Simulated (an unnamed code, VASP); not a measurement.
# Si4O7 in VASP and in the unnamed code

File INCAR:

```
PREC     = Accurate       # precision mode
ENCUT    = 520            # plane-wave cutoff, eV
EDIFF    = 1E-7           # SCF threshold, eV
ISMEAR   = 0              # smearing method
SIGMA    = 0.05           # smearing width, eV
LREAL    = False          # projectors in reciprocal space
LASPH    = True           # aspherical terms in the spheres
NELM     = 80             # most SCF steps
ALGO     = Normal         # electronic algorithm
ISIF     = 2              # what is computed and relaxed
LWAVE    = False          # write WAVECAR
LCHARG   = True           # write CHGCAR
GGA      = CA             # functional
LELF     = True           # ELF
LVHAR    = True         
NBANDS   = 40             # bands
```

KPOINTS

```
Automatic mesh
0
Gamma
  6 6 6
```

The input POSCAR:

```
Si4O7
1.0
    0.0000000000      4.1548619959     -2.6614337333
    0.0000000000     -4.1548619959     -2.6614337333
   -4.1548619959      0.0000000000      2.6614337333
Si O
4 7
Direct
    0.2500000000      0.7500000000      0.5000000000
    0.7500000000      0.2500000000      0.5000000000
    0.0000000000      0.0000000000      1.0000000000
    0.5000000000      0.5000000000      1.0000000000
    1.0000000000      0.3055647994      0.3055647994
    0.5555647994      0.7500000000      0.8055647994
    0.0555647994      0.2500000000      0.8055647994
    0.0000000000      0.6944352006      0.6944352006
    0.4574530525      0.1944352006      0.6518882531
    0.9444352006      0.7500000000      0.1944352006
    0.4444352006      0.2500000000      0.1944352006
```

Input for the unnamed code:

```yaml
crystal:
  lattice:
    - [0.0, 4.1548619959, -2.6614337333]
    - [0.0, -4.1548619959, -2.6614337333]
    - [-4.1548619959, 0.0, 2.6614337333]
  atoms:
    - { symbol: Si, position: [0.25, 0.75, 0.5] }
    - { symbol: Si, position: [0.75, 0.25, 0.5] }
    - { symbol: Si, position: [0.0, 0.0, 1.0] }
    - { symbol: Si, position: [0.5, 0.5, 1.0] }
    - { symbol: O, position: [1.0, 0.3055647994, 0.3055647994] }
    - { symbol: O, position: [0.5555647994, 0.75, 0.8055647994] }
    - { symbol: O, position: [0.0555647994, 0.25, 0.8055647994] }
    - { symbol: O, position: [0.0, 0.6944352006, 0.6944352006] }
    - { symbol: O, position: [0.4574530525, 0.1944352006, 0.6518882531] }
    - { symbol: O, position: [0.9444352006, 0.75, 0.1944352006] }
    - { symbol: O, position: [0.4444352006, 0.25, 0.1944352006] }
basis:
  ecutwfc: 420
kpoints:
  mp_grid: { grid: [6, 6, 6] }
hamiltonian:
  xc: lda
  pseudopotentials: { kind: paw, paw: { folder: soft_1 } }
scf:
  occupations: { method: gaussian, width: 0.05 }
output:
  forces: true
  stress: true
  eigenvalues: true
  write_density: true
  write_potential: true
  elf: true
  volumetric_format: npy
```

Change from the starting cell: O vacancy; atom 9 moved 0.000 of the way to it and -0.250 Å across, host rigid.

Alike in both runs: task single point; functional LDA; k mesh 6 × 6 × 6; occupations gaussian, width 0.05 eV; no spin polarisation.

|  | VASP | unnamed code |
| --- | --- | --- |
| version | VASP 6.6.1 | unnamed code |
| potentials or method | VASP PAW LDA potentials, release 64 (Si, O), cutoff 520 eV | scalar-relativistic, plane waves, PAW |
| valence electrons in the cell | 58 | 58 |

The unnamed code gave:

* gap on the k mesh at the Fermi level (eV): 1.91
* least direct gap on the mesh (eV): 2.37
* pressure (GPa): -1.9
* traceless stress, the component that is largest in VASP (GPa): -2.81
* rms of the force components (eV/Å): 0.713

Task: Estimate VASP's values.

Result: gap on the k mesh at the Fermi level (eV): 1.91; least direct gap on the mesh (eV): 2.37; pressure (GPa): -1.0; traceless stress, the component that is largest in VASP (GPa): -2.92; rms of the force components (eV/Å): 0.723.

LDA's correlation is that of Perdew and Zunger in VASP and of Perdew and Wang (1992) in the unnamed code. Atom by atom the forces differ by 0.022 eV/Å (rms over components).

How long it took:

|  | VASP | unnamed code |
| --- | --- | --- |
| wall time | not given | 10 s |
| run on | 1 core | 4 threads |
| processor | Intel Xeon Platinum 8488C (Sapphire Rapids) | Arm Neoverse V1 |
| launch command | `mpirun -np 1 vasp_std > vasp.out` | `dft run input.yaml --threads 4 --pin off --max-ram 8192MiB --backend cpu --events-out ev --progress --plain --runs-dir out` |

Each run was timed once on a shared host, so it is rough. A time includes anything else that the run computed. The unnamed code was a development build. These times show the scale of the cost.
